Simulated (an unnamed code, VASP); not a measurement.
# KCl in VASP and in the unnamed code

```
K Cl
1.0
     0.00000    3.06142    3.15610
     3.15610    0.00000    3.15610
     3.15610    3.06142    0.00000
K Cl
1 1
Direct
  0.00000 0.00000 0.00000
  0.50000 0.50000 0.50000
```

Change from the starting cell: strain -0.0300 x Voigt [0, 1, 0, 0, 0, 0], atoms carried along.

Alike in both runs: task single point; functional r2SCAN; k mesh 6 × 6 × 6; occupations gaussian, width 0.05 eV; no spin polarisation.

|  | VASP | unnamed code |
| --- | --- | --- |
| version | VASP 6.6.1 | unnamed code |
| potentials or method | VASP PAW PBE potentials, release 64 (K_sv, Cl) | scalar-relativistic, plane waves, PAW |
| plane-wave cutoff (eV) | 520 | 500 |
| valence electrons in the cell | 16 | 16 |

```tsv
	VASP	unnamed code	unnamed code less VASP
gap on the k mesh at the Fermi level (eV)	5.88	5.88	-0.004
least direct gap on the mesh (eV)	5.88	5.88	-0.004
pressure (GPa)	0.5	0.5	+0.02
traceless stress, the component that is largest in VASP (GPa)	0.98	0.97	-0.014
```

VASP's potentials were made for PBE, not for r2SCAN.

How long it took:

|  | VASP | unnamed code |
| --- | --- | --- |
| wall time | not given | 7.8 s |
| run on | 1 core | 1 thread |
| processor | Intel Xeon 6975P-C (Granite Rapids) | Arm Neoverse N1 |
| launch command | `mpirun -np 1 vasp_std > vasp.out` | `dft run input.yaml --threads 1 --pin off --max-ram 2560MiB --backend cpu --events-out ev --progress --plain --runs-dir out` |

Each run was timed once on a host shared with other jobs, which can slow it. A time includes anything else that the run computed. The unnamed code was a development build.
